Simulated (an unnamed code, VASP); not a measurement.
**One calculation of AlN, two programs**

INCAR

```
  PREC = Accurate
  ENCUT = 520
  EDIFF = 1E-6
  ISMEAR = 0
  SIGMA = 0.05
  LREAL = False
  LASPH = True
  NELM = 100
  ALGO = Normal
  ISIF = 2
  LWAVE = False
  LCHARG = False
  GGA = CA
  NBANDS = 16
```

KPOINTS

```
Automatic mesh
0
Gamma
  9 9 6
```

File POSCAR:

```
AlN
1.0
    3.3305662437      0.0000000000      0.0000000000
   -1.6652831218      2.8843549760      0.0000000000
    0.0000000000      0.0000000000      4.1691689022
Al N
2 2
Direct
    0.3333333333      0.6666666667      0.7609379390
    0.6666666667      0.3333333333      0.2609379390
    0.3333333333      0.6666666667      0.2289303619
    0.6666666667      0.3333333333      0.7289303619
```

Input for the unnamed code:

```yaml
crystal:
  lattice:
    - [3.3305662437, 0.0, 0.0]
    - [-1.6652831218, 2.884354976, 0.0]
    - [0.0, 0.0, 4.1691689022]
  atoms:
    - { symbol: Al, position: [0.3333333333, 0.6666666667, 0.760937939] }
    - { symbol: Al, position: [0.6666666667, 0.3333333333, 0.260937939] }
    - { symbol: "N", position: [0.3333333333, 0.6666666667, 0.2289303619] }
    - { symbol: "N", position: [0.6666666667, 0.3333333333, 0.7289303619] }
basis:
  ecutwfc: 520.0
kpoints:
  mp_grid: { grid: [9, 9, 6] }
hamiltonian:
  xc: lda
  pseudopotentials: { kind: paw, paw: { folder: soft_1 } }
scf:
  occupations: { method: gaussian, width: 0.05 }
output:
  forces: true
  stress: true
  eigenvalues: true
```

Change from the starting cell: mode 4 frozen in at -0.086 Å, equal normal strain along x, y and z +0.0167.

Alike in both runs: task single point; functional LDA; k mesh 9 × 9 × 6; occupations gaussian, width 0.05 eV; no spin polarisation.

```csv
,VASP,unnamed code
version,VASP 6.6.1,unnamed code
potentials or method,"VASP PAW LDA potentials, release 64 (Al, N), cutoff 520 eV","scalar-relativistic, plane waves, PAW"
valence electrons in the cell,16,16
```

```csv
,VASP,unnamed code,unnamed code less VASP
gap on the k mesh at the Fermi level (eV),3.34,3.33,-0.008
least direct gap on the mesh (eV),3.34,3.33,-0.008
pressure (GPa),-8.1,-8.6,-0.51
"traceless stress, the component that is largest in VASP (GPa)",6.16,6.19,+0.028
rms of the force components (eV/Å),0.199,0.188,-0.0111
```

LDA's correlation is that of Perdew and Zunger in VASP and of Perdew and Wang (1992) in the unnamed code. Atom by atom the forces differ by 0.011 eV/Å (rms over components).

Run times:

|  | unnamed code | VASP |
| --- | --- | --- |
| wall time | 1.1 s | not given |
| run on | 1 thread | 1 core |
| processor | AMD EPYC 9R45 (Zen 5) | Intel Xeon 6975P-C (Granite Rapids) |
| launch command | `dft run input.yaml --threads 1 --pin off --max-ram 2048MiB --backend cpu --events-out ev --progress --plain --runs-dir out` | `mpirun -np 1 vasp_std > vasp.out` |

Each run was timed once on a host shared with other jobs, which can slow it. A run may also have computed things that aren't shown. The unnamed code was a development build.
